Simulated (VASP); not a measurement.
Here is a VASP 6.6.1 calculation.

The input POSCAR:

```
Hf
1.0
    0.0000000000      3.0999258825      3.0999258825
    3.0999258825      0.0000000000      3.0999258825
    3.0999258825      3.0999258825      0.0000000000
Hf
2
Direct
    0.1250000000      0.1250000000      0.1250000000
    0.8750000000      0.8750000000      0.8750000000
```

File INCAR.step1:

```
SYSTEM = Hf
  PREC = Accurate
  ENCUT = 520
  ISMEAR = -1
  SIGMA = 0.1
  LREAL = .FALSE.
  LASPH = .TRUE.
  NELM = 100
  NBANDS = 17
  GGA = PE
  ALGO = Normal
  EDIFF = 1E-4
  LWAVE = .TRUE.
  LCHARG = .FALSE.
```

Contents of INCAR.step2:

```
SYSTEM = Hf
  PREC = Accurate
  ENCUT = 520
  EDIFF = 1E-6
  ISMEAR = -1
  SIGMA = 0.1
  LREAL = .FALSE.
  LASPH = .TRUE.
  NELM = 100
  ALGO = Normal
  ISIF = 2
  LWAVE = .FALSE.
  LCHARG = .FALSE.
  METAGGA = R2SCAN
  LMIXTAU = .TRUE.
  NBANDS = 17
  ISTART = 1
```

Contents of KPOINTS:

```
regular mesh
0
G
  10 10 10
  0 0 0
```

Potentials or basis: VASP PAW PBE potentials, release 64 (Hf_pv).

Launch:

```bash
$ cat potpaw_PBE.64/Hf_pv/POTCAR > POTCAR
$ cp INCAR.step1 INCAR
$ mpirun -np 1 vasp_std > vasp.out
$ cp INCAR.step2 INCAR
$ mpirun -np 1 vasp_std > vasp.out
```

**Question.** Estimate the band gap on the k mesh.

**Answer.** Zero (bands 10 and 11 overlap by 0.64 eV).

**Question.** What does it give for the pressure?

**Answer.** 3.5 GPa.

Caveat: the cell stands under pressure; the PAW data sets were made with another functional, which shifts forces and pressure a little; spin-orbit coupling is left out, which moves the levels of the heavy elements.

Time and hardware: the r2SCAN single point behind this (2 atoms in its input) took 78 s on one MPI rank of Intel Xeon 6975P-C (Granite Rapids). The host was shared, so the time is rough.
